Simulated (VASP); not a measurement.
# Hf (P6_3/mmc) in VASP: single point with PBE

Aim: the single point of Hf with PBE.

Program: VASP 6.6.1. These are calculated values, not measurements. Logs are shortened: lines on timing, memory, paths and dates and some standing lists are left out, and cuts for length are marked.

## Step 1: The cell of the first run

Symmetry: P6_3/mmc, No. 194, hexagonal system. The conventional cell has a = 3.205 Å, b = 3.205 Å, c = 5.067 Å, α = 90.00°, β = 90.00°, γ = 120.00°. Hf (site symmetry -6m2) has 12 Hf at 3.14 to 3.20 Å within 4.1 Å.

## Step 2: Single point, PBE

Input file INCAR:

```
  PREC = Accurate
  ENCUT = 500
  EDIFF = 1E-6
  ISMEAR = 0
  SIGMA = 0.1
  LREAL = False
  LASPH = True
  NELM = 120
  ALGO = Normal
  ISIF = 2
  LWAVE = False
  LCHARG = False
  GGA = PE
  NBANDS = 17
  GGA_COMPAT = False
```

Input file KPOINTS:

```
regular mesh
0
Gamma
  15 15 8
```

Input file POSCAR:

```
Hf
1.0
    3.2049180978      0.0000000000      0.0000000000
   -1.6024590489      2.7755404897      0.0000000000
    0.0000000000      0.0000000000      5.0665723839
Hf
2
Direct
    0.3333333333      0.6666666667      0.2500000000
    0.6666666667      0.3333333333      0.7500000000
```

Potentials or basis: VASP PAW PBE potentials, release 64 (Hf_pv).

On the command line:

```
$ cat potpaw_PBE.64/Hf_pv/POTCAR > POTCAR
$ mpirun -np 1 vasp_std > vasp.out
```

OUTCAR:

```text
PREC = Accurate
   ENCUT = 500
   EDIFF = 1E-6
   ISMEAR = 0
   LREAL = False
   LASPH = True
   NELM = 120
   ISIF = 2
   GGA = PE

 ion  position               nearest neighbor table
   1  0.333  0.667  0.250-   2 3.14   2 3.14   2 3.14   2 3.14   2 3.14   2 3.14
   2  0.667  0.333  0.750-   1 3.14   1 3.14   1 3.14   1 3.14   1 3.14   1 3.14

  LATTYP: Found a hexagonal cell.
 ALAT       =     3.2049180978
 C/A-ratio  =     1.5808742156

  Lattice vectors:

 A1 = (   3.2049180978,   0.0000000000,   0.0000000000)
 A2 = (  -1.6024590489,   2.7755404897,   0.0000000000)
 A3 = (   0.0000000000,   0.0000000000,   5.0665723839)

Analysis of symmetry for initial positions (statically):
=====================================================================
 Subroutine PRICEL returns:
 Original cell was already a primitive cell.

 Routine SETGRP: Setting up the symmetry group for a
 hexagonal supercell.

 Subroutine GETGRP returns: Found 24 space group operations
 (whereof 12 operations were pure point group operations)
 out of a pool of 24 trial point group operations.

The static configuration has the point symmetry D_3d.
 The point group associated with its full space group is D_6h.

Analysis of symmetry for dynamics (positions and initial velocities):
=====================================================================
 Subroutine PRICEL returns:
 Original cell was already a primitive cell.

 Routine SETGRP: Setting up the symmetry group for a
 hexagonal supercell.

 Subroutine GETGRP returns: Found 24 space group operations
 (whereof 12 operations were pure point group operations)
 out of a pool of 24 trial point group operations.

The dynamic configuration has the point symmetry D_3d.
 The point group associated with its full space group is D_6h.

 Subroutine INISYM returns: Found 24 space group operations
 (whereof 12 operations are pure point group operations),
 and found     1 'primitive' translations

----------------------------------------------------------------------------------------

                                     Primitive cell

  volume of cell :      45.0691

  direct lattice vectors                    reciprocal lattice vectors
     3.204918098  0.000000000  0.000000000     0.312020454  0.180145093  0.000000000
    -1.602459049  2.775540490  0.000000000     0.000000000  0.360290186  0.000000000
     0.000000000  0.000000000  5.066572384     0.000000000  0.000000000  0.197372094

  length of vectors
     3.204918098  3.204918098  5.066572384     0.360290186  0.360290186  0.197372094

  position of ions in fractional coordinates (direct lattice)
     0.333333333  0.666666667  0.250000000
     0.666666667  0.333333333  0.750000000

  ion indices of the primitive-cell ions
   primitive index   ion index
                 1           1
                 2           2

----------------------------------------------------------------------------------------

 KPOINTS: regular mesh

Automatic generation of k-mesh.
 Grid dimensions read from file:
 generate k-points for:   15   15    8

 Generating k-lattice:

  Cartesian coordinates                     Fractional coordinates (reciprocal lattice)
     0.020801364  0.012009673  0.000000000     0.066666667  0.000000000  0.000000000
     0.000000000  0.024019346  0.000000000     0.000000000  0.066666667  0.000000000
     0.000000000  0.000000000  0.024671512     0.000000000  0.000000000  0.125000000

  Length of vectors
     0.024019346  0.024019346  0.024671512

  Shift w.r.t. Gamma in fractional coordinates (k-lattice)
     0.000000000  0.000000000  0.000000000

 Subroutine IBZKPT returns following result:
 ===========================================

 Found    135 irreducible k-points:

 Following reciprocal coordinates:
            Coordinates               Weight
  0.000000  0.000000  0.000000      1.000000
  0.066667 -0.000000  0.000000      6.000000
  0.133333 -0.000000  0.000000      6.000000
  0.200000  0.000000  0.000000      6.000000
  0.266667 -0.000000  0.000000      6.000000
  0.333333 -0.000000  0.000000      6.000000
[... 16 lines left out ...]
  0.333333  0.200000  0.000000     12.000000
  0.400000  0.200000  0.000000      6.000000
 [... further k-points ...]
   k-points           NKPTS =    135   k-points in BZ     NKDIM =    135   number of bands    NBANDS=     17
   number of dos      NEDOS =    301   number of ions     NIONS =      2
   total plane-waves  NPLWV =  23040
   dimension x,y,z NGX =    24 NGY =   24 NGZ =   40
   dimension x,y,z NGXF=    48 NGYF=   48 NGZF=   80
   ions per type =               2
   NGX,Y,Z   is equivalent  to a cutoff of  12.45, 12.45, 13.12 a.u.
   NGXF,Y,Z  is equivalent  to a cutoff of  24.90, 24.90, 26.25 a.u.
 SYSTEM =  unknown system
   PREC   = accura    normal or accurate (medium, high low for compatibility)
   ISTART =      0    job   : 0-new  1-cont  2-samecut
   ICHARG =      2    charge: 1-file 2-atom 10-const
   ISPIN  =      1    spin polarized calculation?
   LNONCOLLINEAR =      F non collinear calculations
   LSORBIT =      F    spin-orbit coupling
   LASPH  =      T    aspherical Exc in radial PAW
   ENCUT  =  500.0 eV  36.75 Ry    6.06 a.u.   5.84  5.84  9.24*2*pi/ulx,y,z
   NELM   =    120;   NELMIN=  2; NELMDL= -5     # of ELM steps
   EDIFF  = 0.1E-05   stopping-criterion for ELM
   LREAL  =      F    real-space projection
   EDIFFG = 0.1E-04   stopping-criterion for IOM
   NSW    =      0    number of steps for IOM
   IBRION =     -1    ionic relax: 0-MD 1-quasi-New 2-CG
   NFREE  =      0    steps in history (QN), initial steepest desc. (CG)
   ISIF   =      2    stress and relaxation
   ISYM   =      2    0-nonsym 1-usesym 2-fastsym
   POTIM  = 0.5000    time-step for ionic-motion
   TEBEG  =    0.0;   TEEND  =   0.0 temperature during run
   PSTRESS=    0.0 pullay stress
   NELECT =      20.0000    total number of electrons
   NUPDOWN=      -1.0000    fix difference up-down
   EMIN   =  10.00;   EMAX   =-10.00  energy-range for DOS
   EFERMI =   0.00;   METHOD = LEGACY
   ISMEAR =     0;   SIGMA  =   0.10  broadening in eV -4-tet -1-fermi 0-gaus
   EFERMI_NEDOS =   21; number of points for ismear=-14 and -15
   IALGO  =     38    algorithm
   IMIX   =      4    mixing-type and parameters
     AMIX     =   0.40;   BMIX     =  1.00
     AMIX_MAG =   1.60;   BMIX_MAG =  1.00
  volume/ion in A,a.u.               =      22.53       152.07
  Fermi-wavevector in a.u.,A,eV,Ry     =   1.248701  2.359703 21.214953  1.559255
  Thomas-Fermi vector in A             =   2.382776
   LORBIT       =      0    0 simple, 1 ext, 2 COOP (PROOUT), +10 PAW based schemes
   GGA     = PE    functional components
   LHFCALC =     F    Hartree Fock is set to
   AEXX    =    0.0000 exact exchange contribution
   IVDW    =     0    specifies the selected vdW correction
   LEPSILON=     F    determine dielectric tensor
   LRPA    =     F    only Hartree local field effects (RPA)
 non-spin polarized calculation
 Gauss-broadening in eV      SIGMA  =   0.10
  energy-cutoff  :      500.00
  volume of cell :       45.07
 maximum number of plane-waves:      1164
 NGX is ok and might be reduce to    24

 number of electron      20.0000005 magnetization

 Free energy of the ion-electron system (eV)
  ---------------------------------------------------
  ext. energy  EPLUGINS =         0.00000000
  ---------------------------------------------------
  free energy    TOTEN  =       -19.85374469 eV

  energy without entropy =      -19.84653499  energy(sigma->0) =      -19.85013984

 E-fermi :   4.8780     XC(G=0): -11.2503

 val. band max:        4.8546990641   @ k =   0.1333  -0.0000   0.0000
 cond. band min:       4.9011141036   @ k =   0.1333   0.0667   0.2500
 fundamental gap:      0.0464150395
 Fermi energy:         4.8779559970

 k-point     1 :       0.0000    0.0000    0.0000
  band No.  band energies     occupation
      1     -26.2158      2.00000
      2     -25.4876      2.00000
      3     -25.4876      2.00000
      4     -25.3686      2.00000
      5     -25.3622      2.00000
      6     -25.3622      2.00000
[... 9 lines left out ...]
     16       7.4835      0.00000
     17      10.1609      0.00000

 k-point     2 :       0.0667   -0.0000    0.0000
  band No.  band energies     occupation
      1     -26.2046      2.00000
      2     -25.5115      2.00000
      3     -25.4957      2.00000
      4     -25.3875      2.00000
      5     -25.3738      2.00000
      6     -25.3653      2.00000
[... 9 lines left out ...]
     16       7.3545      0.00000
     17      10.2679      0.00000

 k-point     3 :       0.1333   -0.0000    0.0000
  band No.  band energies     occupation
      1     -26.1718      2.00000
      2     -25.5792      2.00000
      3     -25.5180      2.00000
      4     -25.4579      2.00000
      5     -25.3894      2.00000
      6     -25.3748      2.00000
[... 9 lines left out ...]
     16       7.3318      0.00000
     17      10.5090      0.00000

 k-point     4 :       0.2000    0.0000    0.0000
  band No.  band energies     occupation
      1     -26.1203      2.00000
      2     -25.6790      2.00000
      3     -25.5585      2.00000
      4     -25.5498      2.00000
      5     -25.4155      2.00000
      6     -25.3897      2.00000
[... 9 lines left out ...]
     16       7.8959      0.00000
     17      10.7742      0.00000

 k-point     5 :       0.2667   -0.0000    0.0000
  band No.  band energies     occupation
      1     -26.0549      2.00000
      2     -25.7936      2.00000
      3     -25.6697      2.00000
      4     -25.5851      2.00000
      5     -25.4516      2.00000
      6     -25.4077      2.00000
[... 9 lines left out ...]
     16       8.6347      0.00000
     17      10.9935      0.00000

 k-point     6 :       0.3333   -0.0000    0.0000
  band No.  band energies     occupation
      1     -25.9825      2.00000
      2     -25.9030      2.00000
      3     -25.7723      2.00000
      4     -25.6179      2.00000
      5     -25.4960      2.00000
      6     -25.4256      2.00000
[... 9 lines left out ...]
     16       9.4802      0.00000
     17      11.1460      0.00000

 k-point     7 :       0.4000    0.0000    0.0000
  band No.  band energies     occupation
      1     -25.9881      2.00000
      2     -25.9133      2.00000
      3     -25.8502      2.00000
      4     -25.6429      2.00000
      5     -25.5432      2.00000
      6     -25.4399      2.00000
[... 9 lines left out ...]
     16      10.3293      0.00000
     17      11.2367      0.00000

 k-point     8 :       0.4667    0.0000    0.0000
  band No.  band energies     occupation
      1     -26.0344      2.00000
      2     -25.8921      2.00000
      3     -25.8657      2.00000
      4     -25.6565      2.00000
      5     -25.5788      2.00000
      6     -25.4479      2.00000
[... 9 lines left out ...]
     16      11.1800      0.00000
     17      11.2776      0.00000
[... 203 lines left out ...]
      1     -25.9665      2.00000
      2     -25.8890      2.00000
      3     -25.8469      2.00000
      4     -25.6776      2.00000
      5     -25.5607      2.00000
      6     -25.4979      2.00000
[... 9 lines left out ...]
     16      10.9502      0.00000
     17      11.1376      0.00000

 k-point    20 :       0.4000    0.1333    0.0000
  band No.  band energies     occupation
      1     -26.0083      2.00000
      2     -25.8694      2.00000
      3     -25.8398      2.00000
      4     -25.7035      2.00000
      5     -25.5987      2.00000
      6     -25.5088      2.00000
[... 9 lines left out ...]
     16      10.9705      0.00000
     17      11.7504      0.00000

 k-point    21 :       0.2000    0.2000    0.0000
  band No.  band energies     occupation
      1     -25.9635      2.00000
      2     -25.8428      2.00000
      3     -25.8265      2.00000
      4     -25.6190      2.00000
      5     -25.5082      2.00000
      6     -25.4985      2.00000
[... 9 lines left out ...]
     16      10.2106      0.00000
     17      10.8060      0.00000

 k-point    22 :       0.2667    0.2000    0.0000
  band No.  band energies     occupation
      1     -25.9169      2.00000
      2     -25.8945      2.00000
      3     -25.8502      2.00000
      4     -25.6744      2.00000
      5     -25.5564      2.00000
      6     -25.5391      2.00000
[... 9 lines left out ...]
     16      10.7864      0.00000
     17      11.1099      0.00000

 k-point    23 :       0.3333    0.2000    0.0000
  band No.  band energies     occupation
      1     -25.9668      2.00000
      2     -25.8508      2.00000
      3     -25.8316      2.00000
      4     -25.7288      2.00000
      5     -25.6051      2.00000
      6     -25.5650      2.00000
[... 9 lines left out ...]
     16      10.7698      0.00000
     17      11.6488      0.00000

 k-point    24 :       0.4000    0.2000    0.0000
  band No.  band energies     occupation
      1     -25.9841      2.00000
      2     -25.8443      2.00000
      3     -25.8011      2.00000
      4     -25.7553      2.00000
      5     -25.6306      2.00000
      6     -25.5739      2.00000
[... 9 lines left out ...]
     16      10.7631      0.00000
     17      11.2158      0.00000

 [... further k-points ...]

------------------------ aborting loop because EDIFF is reached ----------------------------------------

  FORCE on cell =-STRESS in cart. coord.  units (eV):
  Direction    XX          YY          ZZ          XY          YZ          ZX
  --------------------------------------------------------------------------------------
  -------------------------------------------------------------------------------------
  Total       -0.1149731     -0.1149731     -0.1378640      0.0000000      0.0000000      0.0000000
  in kB       -4.0872207     -4.0872207     -4.9009783      0.0000000      0.0000000      0.0000000
  external PRESSURE =      -4.3584732 kB  Pullay stress =       0.0000000 kB

 VOLUME and BASIS-vectors are now :
 -----------------------------------------------------------------------------
  energy-cutoff  :      500.00
  volume of cell :       45.07
      direct lattice vectors                 reciprocal lattice vectors
     3.204918098  0.000000000  0.000000000     0.312020454  0.180145093  0.000000000
    -1.602459049  2.775540490  0.000000000     0.000000000  0.360290186  0.000000000
     0.000000000  0.000000000  5.066572384     0.000000000  0.000000000  0.197372094

 POSITION                                       TOTAL-FORCE (eV/Angst)
 -----------------------------------------------------------------------------------
     -0.00000      1.85036      1.26664         0.000000     -0.000000      0.000000
      1.60246      0.92518      3.79993        -0.000000      0.000000      0.000000
 -----------------------------------------------------------------------------------
    total drift:                                0.000000     -0.000000      0.000000

  FREE ENERGIE OF THE ION-ELECTRON SYSTEM (eV)
  ---------------------------------------------------
  free  energy   TOTEN  =       -19.8537446853 eV

  energy  without entropy=      -19.8465349923  energy(sigma->0) =      -19.85013984
```

Wall time 64 s (1 thread of Intel Xeon (Emerald Rapids), shared host); peak memory 0.22 GiB.

What came out:

```
Free energy            : -19.8537 eV
Pressure               : -0.4 GPa
Band gap on the k mesh : zero (bands 10 and 11 overlap by 1.61 eV)
```

Caveat: spin-orbit coupling is left out, which moves the levels of the heavy elements.

The gap in the log of VASP goes by the Fermi energy; the results here count the filled bands.